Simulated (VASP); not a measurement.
# Zn (P6_3/mmc) in VASP: single point with PBE

Aim: the single point of Zn with PBE.

Everything below comes from runs of VASP 6.6.1. Logs are shortened: lines on timing, memory, paths and dates and some standing lists are left out, and cuts for length are marked.

**1. The cell of the first run**

It takes space group P6_3/mmc (No. 194, hexagonal). Conventional cell: a = 2.636 Å, b = 2.636 Å, c = 5.093 Å, α = 90.00°, β = 90.00°, γ = 120.00°. Zn (site symmetry -6m2) has 12 Zn at 2.64 to 2.97 Å within 3.5 Å.

**2. Single point, PBE**

INCAR reads:

```
SYSTEM = Zn
PREC = Accurate
ENCUT = 520
EDIFF = 1E-6
ISMEAR = -1
SIGMA = 0.1
LREAL = .False.
LASPH = .True.
NELM = 80
ALGO = Normal
ISIF = 2
LWAVE = .False.
LCHARG = .False.
GGA = PE
NBANDS = 32
```

KPOINTS reads:

```
Automatic mesh
0
Gamma
  14 7 8
  0 0 0
```

POSCAR reads:

```
Zn
1.0
   -1.3179064512      2.2826809330      0.0000000000
    0.0000000000      0.0000000000      5.0929172529
    3.9537193534      2.2826809330      0.0000000000
Zn
4
Direct
    0.5000000000      0.2500000000      0.1666666670
    0.0000000000      0.2500000000      0.6666666670
    0.0000000000      0.7500000000      0.3333333330
    0.5000000000      0.7500000000      0.8333333330
```

Potentials or basis: VASP PAW PBE potentials, release 64 (Zn).

Command:

```
> cat potpaw_PBE.64/Zn/POTCAR > POTCAR
> mpirun -np 1 vasp_std > vasp.out
```

OUTCAR:

```text
SYSTEM = Zn
   PREC = Accurate
   ENCUT = 520
   EDIFF = 1E-6
   ISMEAR = -1
   LREAL = .False.
   LASPH = .True.
   NELM = 80
   ISIF = 2
   GGA = PE

 ion  position               nearest neighbor table
   1  0.500  0.250  0.167-   2 2.64   2 2.64   2 2.64   2 2.64   3 2.97   3 2.97   3 2.97   3 2.97
                             4 2.97   4 2.97
   2  0.000  0.250  0.667-   1 2.64   1 2.64   1 2.64   1 2.64   4 2.97   4 2.97   4 2.97   4 2.97
                             3 2.97   3 2.97
   3  0.000  0.750  0.333-   4 2.64   4 2.64   4 2.64   4 2.64   1 2.97   1 2.97   1 2.97   1 2.97
                             2 2.97   2 2.97
   4  0.500  0.750  0.833-   3 2.64   3 2.64   3 2.64   3 2.64   2 2.97   2 2.97   2 2.97   2 2.97
                             1 2.97   1 2.97

  LATTYP: Found a simple orthorhombic cell.
 ALAT       =     2.6358129023
 B/A-ratio  =     1.7320508075
 C/A-ratio  =     1.9321998342

  Lattice vectors:

 A1 = (   1.3179064512,  -2.2826809330,   0.0000000000)
 A2 = (   3.9537193534,   2.2826809330,   0.0000000000)
 A3 = (   0.0000000000,   0.0000000000,   5.0929172529)

Analysis of symmetry for initial positions (statically):
=====================================================================
 Subroutine PRICEL returns following result:

  LATTYP: Found a hexagonal cell.
 ALAT       =     2.6358129023
 C/A-ratio  =     1.9321998343

  Lattice vectors:

 A1 = (   1.3179064511,   2.2826809330,   0.0000000000)
 A2 = (  -2.6358129023,   0.0000000000,   0.0000000000)
 A3 = (   0.0000000000,   0.0000000000,   5.0929172529)

   2 primitive cells build up your supercell.

 Routine SETGRP: Setting up the symmetry group for a
 simple orthorhombic supercell.

 Subroutine GETGRP returns: Found  8 space group operations
 (whereof  4 operations were pure point group operations)
 out of a pool of  8 trial point group operations.

The static configuration has the point symmetry C_2h.
 The point group associated with its full space group is D_2h.

Analysis of symmetry for dynamics (positions and initial velocities):
=====================================================================
 Subroutine PRICEL returns following result:

  LATTYP: Found a hexagonal cell.
 ALAT       =     2.6358129023
 C/A-ratio  =     1.9321998343

  Lattice vectors:

 A1 = (   1.3179064511,   2.2826809330,   0.0000000000)
 A2 = (  -2.6358129023,   0.0000000000,   0.0000000000)
 A3 = (   0.0000000000,   0.0000000000,   5.0929172529)

   2 primitive cells build up your supercell.

 Routine SETGRP: Setting up the symmetry group for a
 simple orthorhombic supercell.

 Subroutine GETGRP returns: Found  8 space group operations
 (whereof  4 operations were pure point group operations)
 out of a pool of  8 trial point group operations.

The dynamic configuration has the point symmetry C_2h.
 The point group associated with its full space group is D_2h.

 Subroutine INISYM returns: Found  8 space group operations
 (whereof  4 operations are pure point group operations),
 and found     2 'primitive' translations

----------------------------------------------------------------------------------------

                                     Primitive cell

  volume of cell :      30.6427

  direct lattice vectors                    reciprocal lattice vectors
     1.317906451  2.282680933  0.000000000     0.000000000  0.438081374  0.000000000
    -2.635812902  0.000000000  0.000000000    -0.379389599  0.219040687  0.000000000
     0.000000000  0.000000000  5.092917253     0.000000000  0.000000000  0.196351119

  length of vectors
     2.635812902  2.635812902  5.092917253     0.438081374  0.438081374  0.196351119

  position of ions in fractional coordinates (direct lattice)
     0.666666667  0.333333333  0.250000000
     0.333333333  0.666666667  0.750000000

  ion indices of the primitive-cell ions
   primitive index   ion index
                 1           1
                 2           4

----------------------------------------------------------------------------------------

 KPOINTS: Automatic mesh

Automatic generation of k-mesh.
 Grid dimensions read from file:
 generate k-points for:   14    7    8

 Generating k-lattice:

  Cartesian coordinates                     Fractional coordinates (reciprocal lattice)
    -0.013549629  0.023468645  0.000000000     0.071428571  0.000000000  0.000000000
     0.000000000  0.000000000  0.028050160     0.000000000  0.142857143  0.000000000
     0.023711850  0.013690043  0.000000000     0.000000000  0.000000000  0.125000000

  Length of vectors
     0.027099257  0.028050160  0.027380086

  Shift w.r.t. Gamma in fractional coordinates (k-lattice)
     0.000000000  0.000000000  0.000000000

 Subroutine IBZKPT returns following result:
 ===========================================

 Found    160 irreducible k-points:

 Following reciprocal coordinates:
            Coordinates               Weight
  0.000000  0.000000  0.000000      1.000000
  0.071429  0.000000  0.000000      2.000000
  0.142857  0.000000  0.000000      2.000000
  0.214286  0.000000  0.000000      2.000000
  0.285714  0.000000  0.000000      2.000000
  0.357143  0.000000  0.000000      2.000000
[... 16 lines left out ...]
  0.428571  0.285714  0.000000      4.000000
  0.500000  0.285714  0.000000      2.000000
 [... further k-points ...]
   k-points           NKPTS =    160   k-points in BZ     NKDIM =    160   number of bands    NBANDS=     32
   number of dos      NEDOS =    301   number of ions     NIONS =      4
   total plane-waves  NPLWV =  28800
   dimension x,y,z NGX =    20 NGY =   40 NGZ =   36
   dimension x,y,z NGXF=    40 NGYF=   80 NGZF=   72
   ions per type =               4
   NGX,Y,Z   is equivalent  to a cutoff of  12.61, 13.06, 13.11 a.u.
   NGXF,Y,Z  is equivalent  to a cutoff of  25.23, 26.11, 26.22 a.u.
 SYSTEM =  Zn
   PREC   = accura    normal or accurate (medium, high low for compatibility)
   ISTART =      0    job   : 0-new  1-cont  2-samecut
   ICHARG =      2    charge: 1-file 2-atom 10-const
   ISPIN  =      1    spin polarized calculation?
   LNONCOLLINEAR =      F non collinear calculations
   LSORBIT =      F    spin-orbit coupling
   LASPH  =      T    aspherical Exc in radial PAW
   ENCUT  =  520.0 eV  38.22 Ry    6.18 a.u.   4.90  9.47  8.49*2*pi/ulx,y,z
   NELM   =     80;   NELMIN=  2; NELMDL= -5     # of ELM steps
   EDIFF  = 0.1E-05   stopping-criterion for ELM
   LREAL  =      F    real-space projection
   EDIFFG = 0.1E-04   stopping-criterion for IOM
   NSW    =      0    number of steps for IOM
   IBRION =     -1    ionic relax: 0-MD 1-quasi-New 2-CG
   NFREE  =      0    steps in history (QN), initial steepest desc. (CG)
   ISIF   =      2    stress and relaxation
   ISYM   =      2    0-nonsym 1-usesym 2-fastsym
   POTIM  = 0.5000    time-step for ionic-motion
   TEBEG  =    0.0;   TEEND  =   0.0 temperature during run
   PSTRESS=    0.0 pullay stress
   NELECT =      48.0000    total number of electrons
   NUPDOWN=      -1.0000    fix difference up-down
   EMIN   =  10.00;   EMAX   =-10.00  energy-range for DOS
   EFERMI =   0.00;   METHOD = LEGACY
   ISMEAR =    -1;   SIGMA  =   0.10  broadening in eV -4-tet -1-fermi 0-gaus
   EFERMI_NEDOS =   21; number of points for ismear=-14 and -15
   IALGO  =     38    algorithm
   IMIX   =      4    mixing-type and parameters
     AMIX     =   0.40;   BMIX     =  1.00
     AMIX_MAG =   1.60;   BMIX_MAG =  1.00
  volume/ion in A,a.u.               =      15.32       103.39
  Fermi-wavevector in a.u.,A,eV,Ry     =   1.509048  2.851688 30.983547  2.277226
  Thomas-Fermi vector in A             =   2.619422
   LORBIT       =      0    0 simple, 1 ext, 2 COOP (PROOUT), +10 PAW based schemes
   GGA     = PE    functional components
   LHFCALC =     F    Hartree Fock is set to
   AEXX    =    0.0000 exact exchange contribution
   IVDW    =     0    specifies the selected vdW correction
   LEPSILON=     F    determine dielectric tensor
   LRPA    =     F    only Hartree local field effects (RPA)
 non-spin polarized calculation
  energy-cutoff  :      520.00
  volume of cell :       61.29
 maximum number of plane-waves:      1680
 NGX is ok and might be reduce to    20

 number of electron      47.9999988 magnetization

 Free energy of the ion-electron system (eV)
  ---------------------------------------------------
  ext. energy  EPLUGINS =         0.00000000
  ---------------------------------------------------
  free energy    TOTEN  =        -4.43588670 eV

  energy without entropy =       -4.40319348  energy(sigma->0) =       -4.41954009

 E-fermi :   3.0363     XC(G=0): -11.5028

 val. band max:        3.0036470664   @ k =   0.3571   0.0000   0.1250
 cond. band min:       3.0588942374   @ k =   0.0714   0.0000   0.3750
 fundamental gap:      0.0552471710
 Fermi energy:         3.0362966554

 k-point     1 :       0.0000    0.0000    0.0000
  band No.  band energies     occupation
      1      -7.3006      2.00000
      2      -5.6159      2.00000
      3      -5.3928      2.00000
      4      -5.3144      2.00000
      5      -5.1105      2.00000
      6      -4.9060      2.00000
[... 24 lines left out ...]
     31      15.3098      0.00000
     32      17.8295      0.00000

 k-point     2 :       0.0714    0.0000    0.0000
  band No.  band energies     occupation
      1      -7.1839      2.00000
      2      -5.5613      2.00000
      3      -5.3491      2.00000
      4      -5.2640      2.00000
      5      -5.0963      2.00000
      6      -4.8917      2.00000
[... 24 lines left out ...]
     31      15.4391      0.00000
     32      17.2046      0.00000
[... 733 lines left out ...]
     31       8.7878      0.00000
     32      10.7164      0.00000

 k-point    24 :       0.5000    0.2857    0.0000
  band No.  band energies     occupation
      1      -5.0082      2.00000
      2      -5.0082      2.00000
      3      -4.9120      2.00000
      4      -4.9120      2.00000
      5      -4.8787      2.00000
      6      -4.8787      2.00000
[... 24 lines left out ...]
     31       9.3739      0.00000
     32       9.3739      0.00000

 [... further k-points ...]

------------------------ aborting loop because EDIFF is reached ----------------------------------------

  FORCE on cell =-STRESS in cart. coord.  units (eV):
  Direction    XX          YY          ZZ          XY          YZ          ZX
  --------------------------------------------------------------------------------------
  -------------------------------------------------------------------------------------
  Total        0.3362570      0.2950513     -0.0962739      0.0356852      0.0000000      0.0000000
  in kB        8.7907426      7.7135032     -2.5168809      0.9329167      0.0000000      0.0000000
  external PRESSURE =       4.6624550 kB  Pullay stress =       0.0000000 kB

 VOLUME and BASIS-vectors are now :
 -----------------------------------------------------------------------------
  energy-cutoff  :      520.00
  volume of cell :       61.29
      direct lattice vectors                 reciprocal lattice vectors
    -1.317906451  2.282680933  0.000000000    -0.189694799  0.328561031  0.000000000
     0.000000000  0.000000000  5.092917253     0.000000000  0.000000000  0.196351119
     3.953719353  2.282680933  0.000000000     0.189694799  0.109520344  0.000000000

 POSITION                                       TOTAL-FORCE (eV/Angst)
 -----------------------------------------------------------------------------------
      0.00000      1.52179      1.27323        -0.001938     -0.001119     -0.000000
      2.63581      1.52179      1.27323        -0.001938     -0.001119     -0.000000
      1.31791      0.76089      3.81969         0.001938      0.001119      0.000000
      2.63581      3.04357      3.81969         0.001938      0.001119     -0.000000
 -----------------------------------------------------------------------------------
    total drift:                                0.000000      0.000000      0.000000

  FREE ENERGIE OF THE ION-ELECTRON SYSTEM (eV)
  ---------------------------------------------------
  free  energy   TOTEN  =        -4.4358866999 eV

  energy  without entropy=       -4.4031934849  energy(sigma->0) =       -4.41954009
```

It took 1.8 min on 1 thread of Intel Xeon Platinum 8559C (Emerald Rapids), shared host; peak memory 0.33 GiB.

What came out:

```yaml
Free_energy: -4.4359 eV
Pressure: 0.5 GPa
Band_gap_on_the_k_mesh: zero (bands 24 and 25 overlap by 3.37 eV)
```

Forces in eV/Å, atoms in the order of the input:
```
Zn  -0.002 -0.001  0.000
Zn  -0.002 -0.001  0.000
Zn   0.002  0.001  0.000
Zn   0.002  0.001  0.000
```

The gap in the log of VASP goes by the Fermi energy; the results here count the filled bands.